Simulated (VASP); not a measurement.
Write the native input for VASP 6.6.1 that does the following.

- Task: single point
- Functional: LDA
- Potentials or basis: VASP PAW LDA potentials, release 64 (Hf_pv)
- Cutoff: 500 eV
- k mesh: 4 × 4 × 4
- Occupations: methfessel-paxton, width 0.1 eV
- Spin: no spin polarisation
- Dipole correction: no
- Further INCAR settings: ALGO = Normal; EDIFF = 1e-06; NBANDS = 11

The structure of Hf lies in POSCAR:

```
Hf
1.0
    4.1138000000      0.0000000000      0.0000000000
    0.0000000000      4.1138000000      0.0000000000
    0.0000000000      0.0000000000      4.1138000000
Hf
1
Direct
    0.0000000000      0.0000000000      0.0000000000
```

One way to write it, as run:

INCAR

```
PREC = Accurate
ENCUT = 500
EDIFF = 1E-6
ISMEAR = 1
SIGMA = 0.1
LREAL = False
LASPH = True
NELM = 120
ALGO = Normal
ISIF = 2
LWAVE = False
LCHARG = False
NBANDS = 11
GGA_COMPAT = False
```

KPOINTS

```
regular mesh
0
Gamma
  4 4 4
```

Potentials or basis: VASP PAW LDA potentials, release 64 (Hf_pv).

Run with:

```console
$ cat potpaw_LDA.64/Hf_pv/POTCAR > POTCAR
$ mpirun -np 1 vasp_std > vasp.out
```

Results of the run:

```
Pressure               : -10.0 GPa
Band gap on the k mesh : zero (band 5 reaches -0.48 eV, above the bottom of band 6 at -1.10 eV)
```

Caveat: the k points lie up to 0.38 Å⁻¹ apart; spin-orbit coupling is left out, which moves the levels of the heavy elements.

Run time: 14 s on 1 thread of Intel Xeon 8259CL, on a shared host, peak memory 0.14 GiB.
